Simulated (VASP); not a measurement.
# LiGeH3 (P4/mbm) in VASP: a series of runs, part 2 of 2

VASP 6.6.1. The steps go on from the part before.

**3. Relaxation of cell and atoms, PBE**

This run uses another cell than the first one, of 12.96 Å³/atom.

INCAR reads:

```
SYSTEM = LiGeH3
ALGO = Normal
EDIFF = 1E-6
EDIFFG = -0.04
ENCUT = 600
GGA = PE
IBRION = 2
ISIF = 3
ISMEAR = 0
LASPH = .True.
LCHARG = .False.
LREAL = .False.
LWAVE = .False.
NELM = 100
NSW = 90
PREC = Accurate
SIGMA = 0.1
```

KPOINTS reads:

```
k-points
0
Gamma
  4 4 4
  0 0 0
```

POSCAR reads:

```
LiGeH3
1.0
    5.6802652100      0.0000000000      0.0000000000
    0.0000000000      5.6802652100      0.0000000000
    0.0000000000      0.0000000000      4.0165540500
Li Ge H
2 2 6
Direct
    0.0000000000      0.5000000000      0.5000000000
    0.5000000000      0.0000000000      0.5000000000
    0.5000000000      0.5000000000      0.0000000000
    0.0000000000      0.0000000000      0.0000000000
    0.7682579800      0.2682579800      0.0000000000
    0.7317420200      0.7682579800      0.0000000000
    0.5000000000      0.5000000000      0.5000000000
    0.2317420200      0.7317420200      0.0000000000
    0.2682579800      0.2317420200      0.0000000000
    0.0000000000      0.0000000000      0.5000000000
```

Potentials or basis: VASP PAW PBE potentials, release 64 (Li_sv, Ge_d, H).

The run is started by

```console
$ cat potpaw_PBE.64/Li_sv/POTCAR potpaw_PBE.64/Ge_d/POTCAR potpaw_PBE.64/H/POTCAR > POTCAR
$ mpirun -np 1 vasp_std > vasp.out
```

OUTCAR:

```text
SYSTEM = LiGeH3
   EDIFF = 1E-6
   EDIFFG = -0.04
   ENCUT = 600
   GGA = PE
   IBRION = 2
   ISIF = 3
   ISMEAR = 0
   LASPH = .True.
   LREAL = .False.
   NELM = 100
   NSW = 90
   PREC = Accurate

 ion  position               nearest neighbor table
   1  0.000  0.500  0.500-
   2  0.500  0.000  0.500-
   3  0.500  0.500  0.000-
   4  0.000  0.000  0.000-
   5  0.768  0.268  0.000-
   6  0.732  0.768  0.000-
   7  0.500  0.500  0.500-
   8  0.232  0.732  0.000-
   9  0.268  0.232  0.000-
  10  0.000  0.000  0.500-

  LATTYP: Found a simple tetragonal cell.
 ALAT       =     5.6802652100
 C/A-ratio  =     0.7071067814

  Lattice vectors:

 A1 = (   5.6802652100,   0.0000000000,   0.0000000000)
 A2 = (   0.0000000000,   5.6802652100,   0.0000000000)
 A3 = (   0.0000000000,   0.0000000000,   4.0165540500)

Analysis of symmetry for initial positions (statically):
=====================================================================
 Subroutine PRICEL returns:
 Original cell was already a primitive cell.

 Routine SETGRP: Setting up the symmetry group for a
 simple tetragonal supercell.

 Subroutine GETGRP returns: Found 16 space group operations
[... 178 lines left out ...]
  energy without entropy =      -30.19000577  energy(sigma->0) =      -30.19622227

------------------------ aborting loop because EDIFF is reached ----------------------------------------

  FORCE on cell =-STRESS in cart. coord.  units (eV):
  Direction    XX          YY          ZZ          XY          YZ          ZX
  --------------------------------------------------------------------------------------
  -------------------------------------------------------------------------------------
  Total       -4.0990278     -4.0990278     -1.8268656      0.0000000     -0.0000000      0.0000000
  in kB      -50.6757991    -50.6757991    -22.5853251      0.0000000     -0.0000000      0.0000000
  external PRESSURE =     -41.3123078 kB  Pullay stress =       0.0000000 kB
[... 113 lines left out ...]
  FREE ENERGIE OF THE ION-ELECTRON SYSTEM (eV)
  ---------------------------------------------------
  free  energy   TOTEN  =       -30.4883758164 eV

  energy  without entropy=      -30.4837196592  energy(sigma->0) =      -30.48604774

[... ionic steps 4 to 22 ...]

--------------------------------------- Ionic step       23  -------------------------------------------

 number of electron      40.0000011 magnetization

------------------------ aborting loop because EDIFF is reached ----------------------------------------
[... 83 lines left out ...]
--------------------------------------- Ionic step       25  -------------------------------------------

 number of electron      40.0000008 magnetization

 Free energy of the ion-electron system (eV)
  ---------------------------------------------------
  ext. energy  EPLUGINS =         0.00000000
  ---------------------------------------------------
  free energy    TOTEN  =       -30.80706165 eV

  energy without entropy =      -30.79829859  energy(sigma->0) =      -30.80268012

 E-fermi :   3.3191     XC(G=0):  -8.8789

 val. band max:        3.1832083150   @ k =   0.5000   0.0000   0.0000
 cond. band min:       3.3490652694   @ k =   0.5000   0.2500   0.0000
 fundamental gap:      0.1658569544
 Fermi energy:         3.3190734455

 k-point     1 :       0.0000    0.0000    0.0000
  band No.  band energies     occupation
      1     -44.8779      2.00000
      2     -44.8763      2.00000
      3     -21.4770      2.00000
      4     -21.4657      2.00000
      5     -21.4484      2.00000
      6     -21.4395      2.00000
[... 548 lines left out ...]
  FREE ENERGIE OF THE ION-ELECTRON SYSTEM (eV)
  ---------------------------------------------------
  free  energy   TOTEN  =       -30.8070616502 eV

  energy  without entropy=      -30.7982985920  energy(sigma->0) =      -30.80268012

 reached required accuracy - stopping structural energy minimisation
```

OSZICAR:

```text
N       E                     dE             d eps       ncg     rms          rms(c)
DAV:   1     0.295223556898E+03    0.29522E+03   -0.21501E+04  1066   0.294E+03
[... 225 lines left out ...]
DAV:   2    -0.308507699962E+02    0.12178E+00   -0.20515E-01  1182   0.759E+00    0.129E+00
DAV:   3    -0.308096623334E+02    0.41108E-01   -0.82809E-02  1254   0.416E+00    0.257E-01
DAV:   4    -0.308074022664E+02    0.22601E-02   -0.58137E-03  1184   0.111E+00    0.142E-01
DAV:   5    -0.308070582534E+02    0.34401E-03   -0.56740E-04  1288   0.299E-01    0.515E-02
DAV:   6    -0.308070628166E+02   -0.45633E-05   -0.29876E-05  1222   0.530E-02    0.107E-02
DAV:   7    -0.308070612569E+02    0.15598E-05   -0.11105E-05  1098   0.523E-02    0.491E-03
DAV:   8    -0.308070616502E+02   -0.39335E-06   -0.62679E-07   584   0.767E-03
  25 F= -.30807062E+02 E0= -.30802680E+02  d E =-.162319E-01
```

CONTCAR:

```text
LiGeH3
   1.00000000000000
     5.0563336983666902   -0.0000000000000000   -0.0000000000000000
    -0.0000000000000000    5.0563336983666902    0.0000000000000000
    -0.0000000000000000   -0.0000000000000000    4.1216749574610061
  Li              Ge              H
     2     2     6
Direct
     0.0000000000000000    0.5000000000000000    0.5000000000000000
     0.5000000000000000    0.0000000000000000    0.5000000000000000
     0.5000000000000000    0.5000000000000000    0.0000000000000000
     0.0000000000000000    0.0000000000000000    0.0000000000000000
     0.8290477379546541    0.3290477379546544    0.0000000000000000
     0.6709522620453459    0.8290477379546541    0.0000000000000000
     0.5000000000000000    0.5000000000000000    0.5000000000000000
     0.1709522620453457    0.6709522620453459    0.0000000000000000
     0.3290477379546544    0.1709522620453457    0.0000000000000000
     0.0000000000000000    0.0000000000000000    0.5000000000000000

  0.00000000E+00  0.00000000E+00  0.00000000E+00
  0.00000000E+00  0.00000000E+00  0.00000000E+00
  0.00000000E+00  0.00000000E+00  0.00000000E+00
  0.00000000E+00  0.00000000E+00  0.00000000E+00
  0.00000000E+00  0.00000000E+00  0.00000000E+00
  0.00000000E+00  0.00000000E+00  0.00000000E+00
  0.00000000E+00  0.00000000E+00  0.00000000E+00
  0.00000000E+00  0.00000000E+00  0.00000000E+00
  0.00000000E+00  0.00000000E+00  0.00000000E+00
  0.00000000E+00  0.00000000E+00  0.00000000E+00
```

Run time: 9.3 min. Hardware: 1 thread of AMD EPYC 9R45 (Zen 5), shared host; peak memory 0.28 GiB.

What came out:

```yaml
Free_energy: -30.8071 eV
Relaxed_volume: 10.54 Å³/atom
Relaxed_cell: a = 5.056 Å, b = 5.056 Å, c = 4.122 Å, α = 90.00°, β = 90.00°, γ = 90.00°
Space_group_after_relaxing_to_0.1_Å: P4/mbm (No. 127)
Energy_gained_by_relaxing: 60.5 meV/atom
Ionic_steps: 25
Pressure_after_relaxing: 0.5 GPa
Largest_force_after_relaxing: 0.029 eV/Å
Band_gap_on_the_k_mesh: zero (bands 20 and 21 overlap by 1.67 eV)
```

Forces in eV/Å, atoms in the order of the input:
```
Li   0.000  0.000  0.000
Li   0.000  0.000  0.000
Ge   0.000  0.000  0.000
Ge   0.000  0.000  0.000
H    0.020  0.020  0.000
H   -0.020  0.020  0.000
H    0.000  0.000  0.000
H   -0.020 -0.020  0.000
H    0.020 -0.020  0.000
H    0.000  0.000  0.000
```

Stress tensor (GPa, compression positive):
```
0.53 0.00 0.00
0.00 0.53 0.00
0.00 0.00 0.29
```

The path:
```
step  energy change (eV)  largest force (eV/Å)  pressure (GPa)  volume (Å³)
   1              0.0000                0.0548           -4.13       129.60
   2             -0.1561                0.0678           -2.93       123.42
   3             -0.2859                0.0982           -0.60       114.86
   4             -0.2964                0.1177            0.73       111.16
   5             -0.2970                0.1141            0.39       111.81
   6             -0.3195                0.1188            0.44       111.82
   7             -0.3921                0.1020           -0.13       111.75
   8             -0.4658                0.1062            0.21       111.17
   9             -0.4692                0.0917           -0.10       111.39
  10             -0.4709                0.0960            0.01       111.31
  11             -0.4784                0.0975           -0.09       111.36
  12             -0.5007                0.0989           -0.45       111.49
  13             -0.5420                0.0796           -1.06       111.75
  14             -0.5535                0.0970           -2.29       112.26
  15             -0.5655                0.0417           -1.68       111.97
  16             -0.5674                0.0306           -2.09       112.14
  17             -0.5695                0.0066           -1.80       112.06
  18             -0.5721                0.0017           -1.76       111.86
  19             -0.5790                0.0138           -1.57       111.24
  20             -0.5873                0.0496           -1.49       110.01
  21             -0.5763                0.1519           -1.09       107.58
  22             -0.5884                0.0662           -1.36       109.51
  23             -0.5929                0.0567           -1.14       109.10
  24             -0.6027                0.0289           -0.47       107.85
  25             -0.6046                0.0289            0.45       105.38
```

Final structure:
```
CELL_PARAMETERS angstrom
5.05633 0.00000 0.00000
0.00000 5.05633 0.00000
0.00000 0.00000 4.12167
ATOMIC_POSITIONS crystal
Li 0.00000 0.50000 0.50000
Li 0.50000 0.00000 0.50000
Ge 0.50000 0.50000 0.00000
Ge 0.00000 0.00000 0.00000
H 0.82905 0.32905 0.00000
H 0.67095 0.82905 0.00000
H 0.50000 0.50000 0.50000
H 0.17095 0.67095 0.00000
H 0.32905 0.17095 0.00000
H 0.00000 0.00000 0.50000
```

Caveat: the k points lie up to 0.38 Å⁻¹ apart in the final cell, too coarse for converged energies and pressures of a metal; the cutoff is under 1.25 times the usual one of these potentials, so pressure, stress and relaxed cells hold a basis-set (Pulay) error; the volume moved by over 15 % at a fixed basis, so the end points are rough.

The gap in the log of VASP goes by the Fermi energy; the results here count the filled bands.